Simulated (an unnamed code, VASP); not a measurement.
SrIr3 in VASP and in the unnamed code

File POSCAR:

```
SrIr3
1.0
    4.1686580000      0.0000000000      0.0000000000
    0.0000000000      4.1686580000      0.0000000000
    0.0000000000      0.0000000000      4.1686580000
Ir Sr
3 1
Direct
    0.0000000000      0.5000000000      0.5000000000
    0.5000000000      0.0000000000      0.5000000000
    0.5000000000      0.5000000000      0.0000000000
    0.0000000000      0.0000000000      0.0000000000
```

INCAR.step1

```
  PREC = Accurate
  ENCUT = 550
  ISMEAR = -1
  SIGMA = 0.057
  LREAL = F
  LASPH = T
  NELM = 120
  NBANDS = 26
  GGA = PE
  ALGO = Normal
  EDIFF = 1E-5
  LWAVE = T
  LCHARG = F
  GGA_COMPAT = F
```

The input INCAR.step2:

```
  PREC = Accurate
  ENCUT = 550
  EDIFF = 1E-6
  ISMEAR = -1
  SIGMA = 0.057
  LREAL = F
  LASPH = T
  NELM = 120
  ALGO = Normal
  ISIF = 2
  LWAVE = F
  LCHARG = F
  METAGGA = R2SCAN
  LMIXTAU = T
  NBANDS = 26
  ISTART = 1
  GGA_COMPAT = F
```

The input KPOINTS:

```
regular mesh
0
Gamma
  8 8 8
```

Input for the unnamed code:

```yaml
crystal:
  lattice:
    - [4.168658, 0.0, 0.0]
    - [0.0, 4.168658, 0.0]
    - [0.0, 0.0, 4.168658]
  atoms:
    - { symbol: Ir, position: [0.0, 0.5, 0.5] }
    - { symbol: Ir, position: [0.5, 0.0, 0.5] }
    - { symbol: Ir, position: [0.5, 0.5, 0.0] }
    - { symbol: Sr, position: [0.0, 0.0, 0.0] }
  symmetry: { tolerance: 0.0003 }
kpoints:
  mp_grid: { grid: [8, 8, 8], shift: [0, 0, 0] }
  band_path:
    path:
      - [0.0, 0.0, 0.0]
      - [0.0, 0.5, 0.0]
      - [0.5, 0.5, 0.0]
      - [0.0, 0.0, 0.0]
      - [0.5, 0.5, 0.5]
      - [0.0, 0.5, 0.0]
      - [0.5, 0.5, 0.5]
      - [0.5, 0.5, 0.0]
    npoints: 8
magnetization:
  spin_polarized: false
scf:
  occupations: { method: fermi_dirac, width: 0.057 }
  lower_state_search: "off"
  max_iter: 200
hamiltonian:
  pseudopotentials: { kind: paw }
  xc: r2scan
basis:
  ecutwfc: 500
  fft_grid_basis: typed
output:
  forces: true
  stress: true
  eigenvalues: true
  bader: true
  populations: true
  elf: true
  write_potential: true
  volumetric_format: npy
  dos:
    e_range: [-12, 8]
    de: 0.05
    projected: { site_lists: { Ir: [Ir], Sr: [Sr] } }
checkpoint:
  read: saved_state
```

Alike in both runs: task single point; functional r2SCAN; k mesh 8 × 8 × 8; occupations fermi-dirac, width 0.057 eV; no spin polarisation.

|  | VASP | unnamed code |
| --- | --- | --- |
| version | VASP 6.6.1 | unnamed code |
| potentials or method | VASP PAW PBE potentials, release 64 (Ir, Sr_sv), cutoff 550 eV | PAW plane waves |
| valence electrons in the cell | 37 | 61 |

```tsv
	VASP	unnamed code	unnamed code less VASP
pressure (GPa)	-6.5	-7.6	-1.12
```

VASP's potentials were made for PBE, not for r2SCAN. VASP's potentials hold 37 valence electrons a cell and the unnamed code's 61, so a difference there can come from the potentials and not from the codes.

Spin-orbit coupling is off throughout.
